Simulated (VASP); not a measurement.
# Ag (Fm-3m) in VASP: settings compared

Ag is run at these levels: r2SCAN, PBE; tasks: single point, relaxation of cell and atoms.

Everything below comes from runs of VASP 6.6.1. Logs are shortened: lines on timing, memory, paths and dates and some standing lists are left out, and cuts for length are marked.

### Step 1. The cell of the first run

Symmetry: Fm-3m, No. 225, cubic system. Conventional cell: a = 4.148 Å, b = 4.148 Å, c = 4.148 Å, α = 90.00°, β = 90.00°, γ = 90.00°. Within 3.9 Å of Ag (site symmetry m-3m) lie 12 Ag at 2.93 Å.

### Step 2. Single point, r2SCAN

File POSCAR:

```
Ag
1.0
    0.0000000000      2.0738008241      2.0738008241
    2.0738008241      0.0000000000      2.0738008241
    2.0738008241      2.0738008241      0.0000000000
Ag
1
Direct
    0.5000000000      0.5000000000      0.5000000000
```

File INCAR.step1:

```
SYSTEM = Ag
  PREC = Accurate
  ENCUT = 550
  ISMEAR = 0
  SIGMA = 0.1
  LREAL = .False.
  LASPH = .True.
  NELM = 120
  NBANDS = 12
  GGA = PE
  ALGO = Normal
  EDIFF = 1E-5
  LWAVE = .True.
  LCHARG = .False.
  GGA_COMPAT = .False.
```

File INCAR.step2:

```
SYSTEM = Ag
  PREC = Accurate
  ENCUT = 550
  EDIFF = 1E-6
  ISMEAR = 0
  SIGMA = 0.1
  LREAL = .False.
  LASPH = .True.
  NELM = 120
  ALGO = Normal
  ISIF = 2
  LWAVE = .False.
  LCHARG = .False.
  METAGGA = R2SCAN
  LMIXTAU = .True.
  NBANDS = 12
  ISTART = 1
  GGA_COMPAT = .False.
```

File KPOINTS:

```
regular mesh
0
Gamma
  22 22 22
  0 0 0
```

Potentials or basis: VASP PAW PBE potentials, release 64 (Ag).

Launch:

```sh
> cat potpaw_PBE.64/Ag/POTCAR > POTCAR
> cp INCAR.step1 INCAR
> mpirun -np 1 vasp_std > vasp.out
> cp INCAR.step2 INCAR
> mpirun -np 1 vasp_std > vasp.out
```

OUTCAR:

```text
SYSTEM = Ag
   PREC = Accurate
   ENCUT = 550
   EDIFF = 1E-6
   ISMEAR = 0
   LREAL = .False.
   LASPH = .True.
   NELM = 120
   ISIF = 2
   METAGGA = R2SCAN
   ISTART = 1

 ion  position               nearest neighbor table
   1  0.500  0.500  0.500-

  LATTYP: Found a face centered cubic cell.
 ALAT       =     4.1476016482

  Lattice vectors:

 A1 = (   0.0000000000,   2.0738008241,   2.0738008241)
 A2 = (   2.0738008241,   0.0000000000,   2.0738008241)
 A3 = (   2.0738008241,   2.0738008241,   0.0000000000)

Analysis of symmetry for initial positions (statically):
=====================================================================
 Subroutine PRICEL returns:
 Original cell was already a primitive cell.

 Routine SETGRP: Setting up the symmetry group for a
 face centered cubic supercell.

 Subroutine GETGRP returns: Found 48 space group operations
 (whereof 48 operations were pure point group operations)
 out of a pool of 48 trial point group operations.

The static configuration has the point symmetry O_h .

Analysis of symmetry for dynamics (positions and initial velocities):
=====================================================================
 Subroutine PRICEL returns:
 Original cell was already a primitive cell.

 Routine SETGRP: Setting up the symmetry group for a
 face centered cubic supercell.

 Subroutine GETGRP returns: Found 48 space group operations
 (whereof 48 operations were pure point group operations)
 out of a pool of 48 trial point group operations.

The dynamic configuration has the point symmetry O_h .

 Subroutine INISYM returns: Found 48 space group operations
 (whereof 48 operations are pure point group operations),
 and found     1 'primitive' translations

----------------------------------------------------------------------------------------

                                     Primitive cell

  volume of cell :      17.8374

  direct lattice vectors                    reciprocal lattice vectors
     0.000000000  2.073800824  2.073800824    -0.241103193  0.241103193  0.241103193
     2.073800824  0.000000000  2.073800824     0.241103193 -0.241103193  0.241103193
     2.073800824  2.073800824  0.000000000     0.241103193  0.241103193 -0.241103193

  length of vectors
     2.932797251  2.932797251  2.932797251     0.417602980  0.417602980  0.417602980

  position of ions in fractional coordinates (direct lattice)
     0.500000000  0.500000000  0.500000000

  ion indices of the primitive-cell ions
   primitive index   ion index
                 1           1

----------------------------------------------------------------------------------------

 KPOINTS: regular mesh

Automatic generation of k-mesh.
 Grid dimensions read from file:
 generate k-points for:   22   22   22

 Generating k-lattice:

  Cartesian coordinates                     Fractional coordinates (reciprocal lattice)
    -0.010959236  0.010959236  0.010959236     0.045454545  0.000000000  0.000000000
     0.010959236 -0.010959236  0.010959236     0.000000000  0.045454545  0.000000000
     0.010959236  0.010959236 -0.010959236     0.000000000  0.000000000  0.045454545

  Length of vectors
     0.018981954  0.018981954  0.018981954

  Shift w.r.t. Gamma in fractional coordinates (k-lattice)
     0.000000000  0.000000000  0.000000000

 Subroutine IBZKPT returns following result:
 ===========================================

 Found    328 irreducible k-points:

 Following reciprocal coordinates:
            Coordinates               Weight
  0.000000  0.000000  0.000000      1.000000
  0.045455  0.000000  0.000000      8.000000
  0.090909  0.000000  0.000000      8.000000
  0.136364  0.000000  0.000000      8.000000
  0.181818  0.000000  0.000000      8.000000
  0.227273  0.000000  0.000000      8.000000
[... 16 lines left out ...]
  0.500000  0.045455  0.000000     24.000000
 -0.454545  0.045455  0.000000     24.000000
 [... further k-points ...]
   k-points           NKPTS =    328   k-points in BZ     NKDIM =    328   number of bands    NBANDS=     12
   number of dos      NEDOS =    301   number of ions     NIONS =      1
   total plane-waves  NPLWV =  13824
   dimension x,y,z NGX =    24 NGY =   24 NGZ =   24
   dimension x,y,z NGXF=    48 NGYF=   48 NGZF=   48
   ions per type =               1
   NGX,Y,Z   is equivalent  to a cutoff of  13.60, 13.60, 13.60 a.u.
   NGXF,Y,Z  is equivalent  to a cutoff of  27.21, 27.21, 27.21 a.u.
 SYSTEM =  Ag
   PREC   = accura    normal or accurate (medium, high low for compatibility)
   ISTART =      1    job   : 0-new  1-cont  2-samecut
   ICHARG =      0    charge: 1-file 2-atom 10-const
   ISPIN  =      1    spin polarized calculation?
   LNONCOLLINEAR =      F non collinear calculations
   LSORBIT =      F    spin-orbit coupling
   LASPH  =      T    aspherical Exc in radial PAW
   ENCUT  =  550.0 eV  40.42 Ry    6.36 a.u.   5.61  5.61  5.61*2*pi/ulx,y,z
   NELM   =    120;   NELMIN=  2; NELMDL=  0     # of ELM steps
   EDIFF  = 0.1E-05   stopping-criterion for ELM
   LREAL  =      F    real-space projection
   EDIFFG = 0.1E-04   stopping-criterion for IOM
   NSW    =      0    number of steps for IOM
   IBRION =     -1    ionic relax: 0-MD 1-quasi-New 2-CG
   NFREE  =      0    steps in history (QN), initial steepest desc. (CG)
   ISIF   =      2    stress and relaxation
   ISYM   =      2    0-nonsym 1-usesym 2-fastsym
   POTIM  = 0.5000    time-step for ionic-motion
   TEBEG  =    0.0;   TEEND  =   0.0 temperature during run
   PSTRESS=    0.0 pullay stress
   NELECT =      11.0000    total number of electrons
   NUPDOWN=      -1.0000    fix difference up-down
   EMIN   =  10.00;   EMAX   =-10.00  energy-range for DOS
   EFERMI =   0.00;   METHOD = LEGACY
   ISMEAR =     0;   SIGMA  =   0.10  broadening in eV -4-tet -1-fermi 0-gaus
   EFERMI_NEDOS =   21; number of points for ismear=-14 and -15
   IALGO  =     38    algorithm
   IMIX   =      4    mixing-type and parameters
     AMIX     =   0.40;   BMIX     =  1.00
     AMIX_MAG =   1.60;   BMIX_MAG =  1.00
  volume/ion in A,a.u.               =      17.84       120.37
  Fermi-wavevector in a.u.,A,eV,Ry     =   1.393463  2.633263 26.418954  1.941738
  Thomas-Fermi vector in A             =   2.517106
   LORBIT       =      0    0 simple, 1 ext, 2 COOP (PROOUT), +10 PAW based schemes
   METAGGA = R2SCAN    functional components
   LHFCALC =     F    Hartree Fock is set to
   AEXX    =    0.0000 exact exchange contribution
   IVDW    =     0    specifies the selected vdW correction
   LEPSILON=     F    determine dielectric tensor
   LRPA    =     F    only Hartree local field effects (RPA)
 non-spin polarized calculation
 Gauss-broadening in eV      SIGMA  =   0.10
  energy-cutoff  :      550.00
  volume of cell :       17.84
 maximum number of plane-waves:       544
   NGX = 11   NGY = 11   NGZ = 11

 number of electron      11.0000000 magnetization

 Free energy of the ion-electron system (eV)
  ---------------------------------------------------
  ext. energy  EPLUGINS =         0.00000000
  ---------------------------------------------------
  free energy    TOTEN  =       -21.35524526 eV

  energy without entropy =      -21.35442426  energy(sigma->0) =      -21.35483476

 E-fermi :   7.8671     XC(G=0): -12.6571

 val. band max:        7.8141528552   @ k =   0.5000   0.2727   0.0909
 cond. band min:       7.8875363319   @ k =   0.5000   0.3636   0.1364
 fundamental gap:      0.0733834767
 Fermi energy:         7.8670750064

 k-point     1 :       0.0000    0.0000    0.0000
  band No.  band energies     occupation
      1       0.2033      2.00000
      2       2.8445      2.00000
      3       2.8445      2.00000
      4       2.8445      2.00000
      5       3.8075      2.00000
      6       3.8075      2.00000
      7      24.3574      0.00000
      8      27.8021      0.00000
      9      27.8021      0.00000
     10      27.8021      0.00000
     11      32.6575      0.00000
     12      33.4217      0.00000

 k-point     2 :       0.0455    0.0000    0.0000
  band No.  band energies     occupation
      1       0.2680      2.00000
      2       2.8305      2.00000
      3       2.8619      2.00000
      4       2.8619      2.00000
      5       3.8010      2.00000
      6       3.8010      2.00000
      7      24.3611      0.00000
      8      27.1792      0.00000
      9      27.8163      0.00000
     10      27.8164      0.00000
     11      32.7277      0.00000
     12      33.3752      0.00000

 k-point     3 :       0.0909    0.0000    0.0000
  band No.  band energies     occupation
      1       0.4571      2.00000
      2       2.7954      2.00000
      3       2.9095      2.00000
      4       2.9095      2.00000
      5       3.7857      2.00000
      6       3.7857      2.00000
      7      24.2291      0.00000
      8      25.9799      0.00000
      9      27.8498      0.00000
     10      27.8498      0.00000
     11      32.1243      0.00000
     12      33.1992      0.00000
[... 286 lines left out ...]
 k-point    23 :       0.5000    0.0455    0.0000
  band No.  band energies     occupation
      1       1.4123      2.00000
      2       2.7998      2.00000
      3       2.8513      2.00000
      4       4.4409      2.00000
      5       4.5645      2.00000
      6       7.7205      1.96182
      7      11.3637      0.00000
      8      23.5387      0.00000
      9      25.5577      0.00000
     10      25.6536      0.00000
     11      31.0231      0.00000
     12      31.0692      0.00000

 k-point    24 :      -0.4545    0.0455    0.0000
  band No.  band energies     occupation
      1       1.4175      2.00000
      2       2.8074      2.00000
      3       2.8509      2.00000
      4       4.4570      2.00000
      5       4.5248      2.00000
      6       7.5533      1.99999
      7      11.5697      0.00000
      8      23.5387      0.00000
      9      25.3973      0.00000
     10      25.9196      0.00000
     11      30.9081      0.00000
     12      31.1299      0.00000

 [... further k-points ...]

------------------------ aborting loop because EDIFF is reached ----------------------------------------

  FORCE on cell =-STRESS in cart. coord.  units (eV):
  Direction    XX          YY          ZZ          XY          YZ          ZX
  --------------------------------------------------------------------------------------
  -------------------------------------------------------------------------------------
  Total       -0.3275985     -0.3275985     -0.3275985     -0.0000000      0.0000000      0.0000000
  in kB      -29.4253339    -29.4253339    -29.4253339     -0.0000000      0.0000000      0.0000000
  external PRESSURE =     -29.4253339 kB  Pullay stress =       0.0000000 kB

 VOLUME and BASIS-vectors are now :
 -----------------------------------------------------------------------------
  energy-cutoff  :      550.00
  volume of cell :       17.84
      direct lattice vectors                 reciprocal lattice vectors
     0.000000000  2.073800824  2.073800824    -0.241103193  0.241103193  0.241103193
     2.073800824  0.000000000  2.073800824     0.241103193 -0.241103193  0.241103193
     2.073800824  2.073800824  0.000000000     0.241103193  0.241103193 -0.241103193

 POSITION                                       TOTAL-FORCE (eV/Angst)
 -----------------------------------------------------------------------------------
      2.07380      2.07380      2.07380        -0.000000     -0.000000      0.000000
 -----------------------------------------------------------------------------------
    total drift:                               -0.000000     -0.000000      0.000000

  FREE ENERGIE OF THE ION-ELECTRON SYSTEM (eV)
  ---------------------------------------------------
  free  energy   TOTEN  =       -21.3552452612 eV

  energy  without entropy=      -21.3544242605  energy(sigma->0) =      -21.35483476
```

Wall time 4.7 min (1 thread of Intel Xeon 8259CL, shared host); peak memory 0.2 GiB.

Results:

| Quantity | Value |
| --- | --- |
| Free energy | -21.3552 eV |
| Pressure | -2.9 GPa |
| Band gap on the k mesh | zero (an odd number of electrons rules out a gap without spin polarisation) |

Caveat: the PAW data sets were made with another functional, which shifts forces and pressure a little.

### Step 3. Relaxation of cell and atoms, PBE

File INCAR:

```
SYSTEM = Ag
PREC = Accurate
ENCUT = 500
EDIFF = 1E-7
ISMEAR = -1
SIGMA = 0.15
LREAL = .FALSE.
LASPH = .TRUE.
NELM = 120
ALGO = Normal
ISIF = 3
LWAVE = .FALSE.
LCHARG = .FALSE.
GGA = PE
IBRION = 2
NSW = 80
EDIFFG = -0.001
GGA_COMPAT = .FALSE.
NELMIN = 4
```

File KPOINTS:

```
Automatic mesh
0
G
  24 24 24
  0 0 0
```

POSCAR is that of step 2.

Potentials or basis: VASP PAW PBE potentials, release 64 (Ag).

Launch:

```sh
> cat potpaw_PBE.64/Ag/POTCAR > POTCAR
> mpirun -np 1 vasp_std > vasp.out
```

It took 2 min on 1 thread of Intel Xeon 8259CL, shared host; peak memory 0.2 GiB.

Results (log left out):

```yaml
Free_energy: -2.7283 eV
Relaxed_volume: 17.83 Å³/atom
Relaxed_cell: a = 2.932 Å, b = 2.932 Å, c = 2.932 Å, α = 60.00°, β = 60.00°, γ = 60.00°
Space_group_after_relaxing_to_0.1_Å: Fm-3m (No. 225)
Energy_gained_by_relaxing: 0.0 meV/atom
Ionic_steps: 2
Pressure_after_relaxing: 0.0 GPa
Band_gap_on_the_k_mesh: zero (an odd number of electrons rules out a gap without spin polarisation)
```

Final structure:
```
Ag
1.0
     0.00000    2.07355    2.07355
     2.07355    0.00000    2.07355
     2.07355    2.07355    0.00000
Ag
1
Direct
  0.50000 0.50000 0.50000
```

Levels at points of the mesh, in eV from the Fermi level:
| k point | band 2 | band 3 | band 4 | band 5 | band 6 | band 7 | band 8 | band 9 |
| --- | --- | --- | --- | --- | --- | --- | --- | --- |
| (0.00, 0.00, 0.00) | -4.69 | -4.69 | -4.69 | -3.73 | -3.73 | 15.88 | 19.20 | 19.20 |
| (0.50, 0.00, 0.00) | -4.71 | -4.71 | -3.00 | -3.00 | -0.32 | 3.32 | 15.11 | 17.37 |
| (0.50, 0.50, 0.00) | -6.07 | -3.03 | -2.81 | -2.81 | 1.61 | 6.36 | 10.40 | 10.40 |

The gap in the log of VASP goes by the Fermi energy; the results here count the filled bands.